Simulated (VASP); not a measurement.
**InGaAs2: band structure with PBEsol**

The system is InGaAs2.

```xyz
16
Lattice="-5.8818 5.8818 0.0000 -5.8852 -0.0035 5.8737 0.0035 5.8852 5.8737" Properties=species:S:1:pos:R:3 pbc="T T T"
In   -5.8818    5.8818    0.0082
In   -2.9409    2.9409    0.0082
In   -2.9367    0.0042    2.9364
In   -2.9451    5.8776    2.9364
Ga    0.0008    2.9417    2.9350
Ga   -5.8826    2.9401    2.9350
Ga   -8.8226    8.8226    5.8750
Ga   -5.8818    5.8818    5.8750
As  -10.2946    7.4664    7.3428
As   -7.2380    4.4098    7.3428
As   -7.2975    7.4069    4.4588
As  -10.3544   10.2318   10.2165
As   -4.4660    4.3566    4.4588
As   -7.2909    7.4135   10.2165
As   -7.3507   10.1789    7.3428
As   -4.5255    7.3537    7.3428
```

```
Program                : VASP 6.6.1
Task                   : band structure
Functional             : PBEsol
Potentials or basis    : VASP PAW PBE potentials, release 64 (In_d, Ga_d, As)
Cutoff                 : 520 eV
k mesh                 : 6 × 6 × 6
Occupations            : gaussian, width 0.03 eV
Spin                   : no spin polarisation
Further INCAR settings : ALGO = Normal; EDIFF = 1e-06; NBANDS = 86
```

The pressure is 0.0 GPa and the largest force is 0.003 eV/Å. The band gap on the k mesh is 0.02 eV and the band gap along the path is 0.02 eV.

Forces in eV/Å, atoms in the order of the input:
```
In   0.000  0.000  0.002
In   0.000  0.000  0.002
In   0.000  0.000  0.003
In   0.000  0.000  0.003
Ga  -0.001 -0.001  0.000
Ga   0.001  0.001  0.000
Ga   0.000  0.000  0.000
Ga   0.000  0.000  0.000
As   0.001  0.000 -0.001
As   0.000  0.001 -0.001
As   0.000  0.000 -0.001
As  -0.001 -0.001 -0.002
As   0.000  0.000 -0.001
As   0.001  0.001 -0.002
As  -0.001  0.000 -0.001
As   0.000 -0.001 -0.001
```

Levels at points of the mesh, in eV from the valence-band top:
| k point | band 70 | band 71 | band 72 | band 73 | band 74 | band 75 |
| --- | --- | --- | --- | --- | --- | --- |
| (0.00, 0.00, 0.00) | -0.25 | -0.08 | 0.00 | 0.02 | 0.58 | 0.78 |
| (0.50, 0.00, 0.00) | -0.65 | -0.56 | -0.56 | 1.09 | 1.09 | 2.01 |
| (0.00, 0.50, 0.00) | -0.75 | -0.47 | -0.46 | 0.83 | 1.40 | 1.90 |
| (0.50, 0.50, 0.00) | -1.16 | -1.02 | -0.86 | 1.84 | 1.89 | 2.32 |
| (0.00, 0.50, 0.50) | -1.13 | -1.13 | -0.89 | 1.83 | 2.02 | 2.50 |

Core levels (eV, on the scale of the bands):
| atom | levels |
| --- | --- |
| 1 In | 1s -27739.4, 2s -4146.0, 2p -3720.0, 3s -779.9, 3p -640.4, 3d -424.1, 4s -111.2, 4p -69.6 |
| 2 In | 1s -27739.4, 2s -4146.0, 2p -3720.0, 3s -779.9, 3p -640.4, 3d -424.1, 4s -111.2, 4p -69.6 |
| 3 In | 1s -27739.5, 2s -4146.0, 2p -3720.0, 3s -779.9, 3p -640.5, 3d -424.2, 4s -111.2, 4p -69.7 |
| 4 In | 1s -27739.5, 2s -4146.0, 2p -3720.0, 3s -779.9, 3p -640.5, 3d -424.2, 4s -111.2, 4p -69.7 |
| 5 Ga | 1s -10220.4, 2s -1253.8, 2p -1090.3, 3s -139.7, 3p -90.4 |
| 6 Ga | 1s -10220.4, 2s -1253.8, 2p -1090.3, 3s -139.7, 3p -90.4 |

Wall time 12 min on 4 MPI ranks on Intel(R) Xeon(R) Platinum 8488C (Sapphire Rapids), with other jobs on the host, peak memory 1.9 GiB a rank.

Caveat: the PAW data sets were made with another functional, which shifts forces and pressure a little; spin-orbit coupling is left out, which moves the levels of the heavy elements.
